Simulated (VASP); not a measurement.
# Al4N3 (P3m1) in VASP: single point with PBE

Aim: the single point of Al4N3 with PBE.

All numbers are computed with VASP 6.6.1; they aren't measurements. Logs are shortened: lines on timing, memory, paths and dates and some standing lists are left out, and cuts for length are marked.

### 1 The cell of the first run

The structure is trigonal, space group P3m1 (No. 156). The conventional cell has a = 3.112 Å, b = 3.112 Å, c = 9.829 Å, α = 90.00°, β = 90.00°, γ = 120.00°. Within 2.5 Å of Al (site symmetry 3m) lie 4 N at 1.90 to 1.91 Å. Al (site symmetry 3m) has 3 N at 1.92 Å within 2.5 Å. Al (site symmetry 3m) has 1 N at 1.93 Å within 2.6 Å. Al (site symmetry 3m) has 4 N at 1.90 to 1.91 Å within 2.5 Å. N (site symmetry 3m) has 4 Al at 1.90 to 1.91 Å within 2.5 Å. Within 2.5 Å of N (site symmetry 3m) lie 4 Al at 1.91 to 1.92 Å. N (site symmetry 3m) has 4 Al at 1.90 to 1.93 Å within 2.5 Å.

### 2 Single point, PBE

INCAR reads:

```
PREC = Accurate
ENCUT = 600
EDIFF = 1E-6
ISMEAR = 0
SIGMA = 0.1
LREAL = False
LASPH = True
NELM = 120
ALGO = Normal
ISIF = 2
LWAVE = False
LCHARG = False
GGA = PE
NBANDS = 22
GGA_COMPAT = False
```

KPOINTS reads:

```
regular mesh
0
Gamma
  6 6 2
```

POSCAR reads:

```
Al4N3
1.0
    3.1119767986      0.0000000000      0.0000000000
   -1.5559883993      2.6950509636      0.0000000000
    0.0000000000      0.0000000000      9.8286433193
Al N
4 3
Direct
    0.0000000000      0.0000000000      0.4956596054
    0.3333333333      0.6666666667      0.7586061826
    0.0000000000      0.0000000000      0.9812456330
    0.3333333333      0.6666666667      0.2389489719
    0.3333333333      0.6666666667      0.4330804748
    0.0000000000      0.0000000000      0.6901102831
    0.0000000000      0.0000000000      0.1773488492
```

Potentials or basis: VASP PAW PBE potentials, release 64 (Al, N).

Launch:

```console
cat potpaw_PBE.64/Al/POTCAR potpaw_PBE.64/N/POTCAR > POTCAR
mpirun -np 1 vasp_std > vasp.out
```

OUTCAR:

```text
PREC = Accurate
   ENCUT = 600
   EDIFF = 1E-6
   ISMEAR = 0
   LREAL = False
   LASPH = True
   NELM = 120
   ISIF = 2
   GGA = PE

 ion  position               nearest neighbor table
   1  0.000  0.000  0.496-   5 1.90   5 1.90   5 1.90   6 1.91   4 3.10   4 3.10   4 3.10   2 3.15
                             2 3.15   2 3.15
   2  0.333  0.667  0.759-   6 1.92   6 1.92   6 1.92   3 2.83   3 2.83   3 2.83   1 3.15   1 3.15
                             1 3.15
   3  0.000  0.000  0.981-   7 1.93   2 2.83   2 2.83   2 2.83   4 3.11   4 3.11   4 3.11
   4  0.333  0.667  0.239-   7 1.90   7 1.90   7 1.90   5 1.91   1 3.10   1 3.10   1 3.10   3 3.11
                             3 3.11   3 3.11
   5  0.333  0.667  0.433-   1 1.90   1 1.90   1 1.90   4 1.91
   6  0.000  0.000  0.690-   1 1.91   2 1.92   2 1.92   2 1.92
   7  0.000  0.000  0.177-   4 1.90   4 1.90   4 1.90   3 1.93

  LATTYP: Found a hexagonal cell.
 ALAT       =     3.1119767986
 C/A-ratio  =     3.1583279553

  Lattice vectors:

 A1 = (   3.1119767986,   0.0000000000,   0.0000000000)
 A2 = (  -1.5559883993,   2.6950509636,   0.0000000000)
 A3 = (   0.0000000000,   0.0000000000,   9.8286433193)

Analysis of symmetry for initial positions (statically):
=====================================================================
 Subroutine PRICEL returns:
 Original cell was already a primitive cell.

 Routine SETGRP: Setting up the symmetry group for a
 hexagonal supercell.

 Subroutine GETGRP returns: Found  6 space group operations
 (whereof  6 operations were pure point group operations)
 out of a pool of 24 trial point group operations.

The static configuration has the point symmetry C_3v.

Analysis of symmetry for dynamics (positions and initial velocities):
=====================================================================
 Subroutine PRICEL returns:
 Original cell was already a primitive cell.

 Routine SETGRP: Setting up the symmetry group for a
 hexagonal supercell.

 Subroutine GETGRP returns: Found  6 space group operations
 (whereof  6 operations were pure point group operations)
 out of a pool of 24 trial point group operations.

The dynamic configuration has the point symmetry C_3v.

 Subroutine INISYM returns: Found  6 space group operations
 (whereof  6 operations are pure point group operations),
 and found     1 'primitive' translations

[... 97 lines left out ...]
   IBRION =     -1    ionic relax: 0-MD 1-quasi-New 2-CG
   NFREE  =      0    steps in history (QN), initial steepest desc. (CG)
   ISIF   =      2    stress and relaxation
   ISYM   =      2    0-nonsym 1-usesym 2-fastsym
   POTIM  = 0.5000    time-step for ionic-motion
   TEBEG  =    0.0;   TEEND  =   0.0 temperature during run
   PSTRESS=    0.0 pullay stress
   NELECT =      27.0000    total number of electrons
   NUPDOWN=      -1.0000    fix difference up-down
   EMIN   =  10.00;   EMAX   =-10.00  energy-range for DOS
   EFERMI =   0.00;   METHOD = LEGACY
   ISMEAR =     0;   SIGMA  =   0.10  broadening in eV -4-tet -1-fermi 0-gaus
   EFERMI_NEDOS =   21; number of points for ismear=-14 and -15
   IALGO  =     38    algorithm
   IMIX   =      4    mixing-type and parameters
     AMIX     =   0.40;   BMIX     =  1.00
     AMIX_MAG =   1.60;   BMIX_MAG =  1.00
  volume/ion in A,a.u.               =      11.78        79.47
  Fermi-wavevector in a.u.,A,eV,Ry     =   1.128488  2.132534 17.326831  1.273486
  Thomas-Fermi vector in A             =   2.265179
   LORBIT       =      0    0 simple, 1 ext, 2 COOP (PROOUT), +10 PAW based schemes
   GGA     = PE    functional components
   LHFCALC =     F    Hartree Fock is set to
   AEXX    =    0.0000 exact exchange contribution
   IVDW    =     0    specifies the selected vdW correction
   LEPSILON=     F    determine dielectric tensor
   LRPA    =     F    only Hartree local field effects (RPA)
 non-spin polarized calculation
 Gauss-broadening in eV      SIGMA  =   0.10
  energy-cutoff  :      600.00
  volume of cell :       82.43
 maximum number of plane-waves:      2799
 NGX is ok and might be reduce to    28

 number of electron      27.0000000 magnetization

 Free energy of the ion-electron system (eV)
  ---------------------------------------------------
  ext. energy  EPLUGINS =         0.00000000
  ---------------------------------------------------
  free energy    TOTEN  =       -47.29442222 eV

  energy without entropy =      -47.29273830  energy(sigma->0) =      -47.29358026

 E-fermi :   8.3824     XC(G=0): -10.6052

 val. band max:        8.3032943829   @ k =   0.3333   0.3333   0.5000
 cond. band min:       8.4440330476   @ k =   0.0000   0.0000   0.5000
 fundamental gap:      0.1407386647
 Fermi energy:         8.3823829498

 k-point     1 :       0.0000    0.0000    0.0000
  band No.  band energies     occupation
      1      -9.3064      2.00000
      2      -8.6294      2.00000
      3      -7.8846      2.00000
      4      -0.7224      2.00000
      5       0.0807      2.00000
      6       3.7169      2.00000
[... 339 lines left out ...]
     21      15.0962      0.00000
     22      15.4245      0.00000

------------------------ aborting loop because EDIFF is reached ----------------------------------------

  FORCE on cell =-STRESS in cart. coord.  units (eV):
  Direction    XX          YY          ZZ          XY          YZ          ZX
  --------------------------------------------------------------------------------------
  -------------------------------------------------------------------------------------
  Total       -0.1261158     -0.1261158     -0.3034303      0.0000000      0.0000000     -0.0000000
  in kB       -2.4512251     -2.4512251     -5.8975631      0.0000000      0.0000000     -0.0000000
  external PRESSURE =      -3.6000044 kB  Pullay stress =       0.0000000 kB

 VOLUME and BASIS-vectors are now :
 -----------------------------------------------------------------------------
  energy-cutoff  :      600.00
  volume of cell :       82.43
      direct lattice vectors                 reciprocal lattice vectors
     3.111976799  0.000000000  0.000000000     0.321339157  0.185525249  0.000000000
    -1.555988399  2.695050964  0.000000000     0.000000000  0.371050497  0.000000000
     0.000000000  0.000000000  9.828643319     0.000000000  0.000000000  0.101743442

 POSITION                                       TOTAL-FORCE (eV/Angst)
 -----------------------------------------------------------------------------------
      0.00000      0.00000      4.87166         0.000000     -0.000000      0.019862
     -0.00000      1.79670      7.45607         0.000000      0.000000     -0.005480
      0.00000      0.00000      9.64431        -0.000000      0.000000      0.006575
     -0.00000      1.79670      2.34854        -0.000000      0.000000      0.033016
     -0.00000      1.79670      4.25659        -0.000000      0.000000     -0.016618
      0.00000      0.00000      6.78285        -0.000000      0.000000     -0.024726
      0.00000      0.00000      1.74310         0.000000      0.000000     -0.012629
 -----------------------------------------------------------------------------------
    total drift:                                0.000000      0.000000      0.000038

  FREE ENERGIE OF THE ION-ELECTRON SYSTEM (eV)
  ---------------------------------------------------
  free  energy   TOTEN  =       -47.2944222180 eV

  energy  without entropy=      -47.2927382960  energy(sigma->0) =      -47.29358026
```

OSZICAR:

```text
N       E                     dE             d eps       ncg     rms          rms(c)
DAV:   1     0.103170532024E+03    0.10317E+03   -0.12882E+04   624   0.117E+03
DAV:   2    -0.446482894194E+02   -0.14782E+03   -0.14100E+03   820   0.231E+02
DAV:   3    -0.544673825249E+02   -0.98191E+01   -0.97697E+01   824   0.639E+01
DAV:   4    -0.545682498968E+02   -0.10087E+00   -0.10082E+00   792   0.711E+00
DAV:   5    -0.545693785549E+02   -0.11287E-02   -0.11286E-02   806   0.745E-01    0.150E+01
DAV:   6    -0.472265740511E+02    0.73428E+01   -0.27575E+01   774   0.311E+01    0.525E+00
DAV:   7    -0.473264462851E+02   -0.99872E-01   -0.16054E+00   764   0.728E+00    0.361E+00
DAV:   8    -0.473043457086E+02    0.22101E-01   -0.18765E-01   760   0.308E+00    0.744E-01
DAV:   9    -0.472934609794E+02    0.10885E-01   -0.49255E-02   784   0.132E+00    0.289E-01
DAV:  10    -0.472942021214E+02   -0.74114E-03   -0.59470E-03   726   0.477E-01    0.150E-01
DAV:  11    -0.472943893352E+02   -0.18721E-03   -0.51602E-04   808   0.182E-01    0.441E-02
DAV:  12    -0.472944183579E+02   -0.29023E-04   -0.10152E-04   780   0.873E-02    0.120E-02
DAV:  13    -0.472944219384E+02   -0.35805E-05   -0.19508E-05   788   0.306E-02    0.735E-03
DAV:  14    -0.472944222180E+02   -0.27963E-06   -0.52558E-06   736   0.169E-02
   1 F= -.47294422E+02 E0= -.47293580E+02  d E =-.168392E-02
```

stdout:

```text
POSCAR found type information on POSCAR AlN
 POSCAR found :  2 types and       7 ions
 scaLAPACK will be used
 LDA part: xc-table for (Slater+PW92), standard interpolation
 POSCAR, INCAR and KPOINTS ok, starting setup
 FFT: planning ... GRIDC
 FFT: planning ... GRID_SOFT
 FFT: planning ... GRID
 WAVECAR not read
 entering main loop
```

It took 83 s on 1 thread of Intel Xeon 8481C, shared host; peak memory 0.23 GiB.

Results:

```
Free energy            : -47.2944 eV
Pressure               : -0.4 GPa
Largest force          : 0.033 eV/Å
Band gap on the k mesh : zero (an odd number of electrons rules out a gap without spin polarisation)
```

Forces on the atoms (eV/Å):
```
Al   0.000  0.000  0.020
Al   0.000  0.000 -0.005
Al   0.000  0.000  0.007
Al   0.000  0.000  0.033
N    0.000  0.000 -0.017
N    0.000  0.000 -0.025
N    0.000  0.000 -0.013
```

Stress tensor (GPa, compression positive):
```
-0.25  0.00  0.00
 0.00 -0.25  0.00
 0.00  0.00 -0.59
```

Levels at points of the mesh, in eV from the Fermi level:
| k point | band 10 | band 11 | band 12 | band 13 | band 14 | band 15 | band 16 | band 17 |
| --- | --- | --- | --- | --- | --- | --- | --- | --- |
| (0.00, 0.00, 0.00) | -3.26 | -3.26 | -2.98 | -2.98 | 0.92 | 2.39 | 3.89 | 4.96 |
| (0.50, 0.00, 0.00) | -4.43 | -4.17 | -3.67 | -3.13 | -1.44 | 1.39 | 2.89 | 3.00 |
| (0.00, 0.00, 0.50) | -3.26 | -2.98 | -2.98 | -2.93 | 0.06 | 3.38 | 3.63 | 4.63 |
| (0.50, 0.00, 0.50) | -4.65 | -4.19 | -3.66 | -3.01 | -1.53 | 1.48 | 2.71 | 3.20 |

Caveat: the k points lie up to 0.39 Å⁻¹ apart, too coarse for converged energies and pressures of a metal; an odd number of electrons without spin polarisation forces a metal; a magnetic or distorted state may lie lower.

The gap in the log of VASP goes by the Fermi energy; the results here count the filled bands.